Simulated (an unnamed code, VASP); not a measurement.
**One calculation of Hg2SeO, two programs**

```xyz
4
Lattice="4.0756 0.0000 0.0000 0.0000 4.0756 0.0000 0.0000 0.0000 5.5109" Properties=species:S:1:pos:R:3 pbc="T T T"
O     0.0000    0.0000    0.0000
Hg    0.0000    2.0378    4.4367
Hg    2.0378    0.0000    1.0741
Se    2.0378    2.0378    2.7554
```

Alike in both runs: task single point; functional r2SCAN; k mesh 2 × 2 × 2; occupations fermi-dirac, width 0.02 eV; no spin polarisation.

|  | VASP | unnamed code |
| --- | --- | --- |
| version | VASP 6.6.1 | unnamed code |
| potentials or method | VASP PAW PBE potentials, release 64 (O, Hg, Se) | plane waves |
| plane-wave cutoff (eV) | 660 | 500 |
| valence electrons in the cell | 36 | 62 |

|  | VASP | unnamed code | unnamed code less VASP |
| --- | --- | --- | --- |
| pressure (GPa) | 2.0 | 1.3 | -0.62 |
| rms of the force components (eV/Å) | 0.024 | 0.009 | -0.0155 |

VASP's potentials were made for PBE, not for r2SCAN. VASP's potentials hold 36 valence electrons a cell and the unnamed code's 62, so a difference there can come from the potentials and not from the codes.

The k mesh is coarse, so the values compare programs but aren't converged. Neither program's run includes spin-orbit coupling.

Cost of the runs:

- unnamed code: 3.1 s of wall time on 4 threads (processor not recorded), started by `dft run input.yaml --threads 4 --pin off --max-ram 3686MiB --backend cpu --events-out ev --progress --plain --runs-dir out`.

Each time is that of a single run on a shared host, so it is rough. A time includes anything else that the run computed. The unnamed code was a development build.
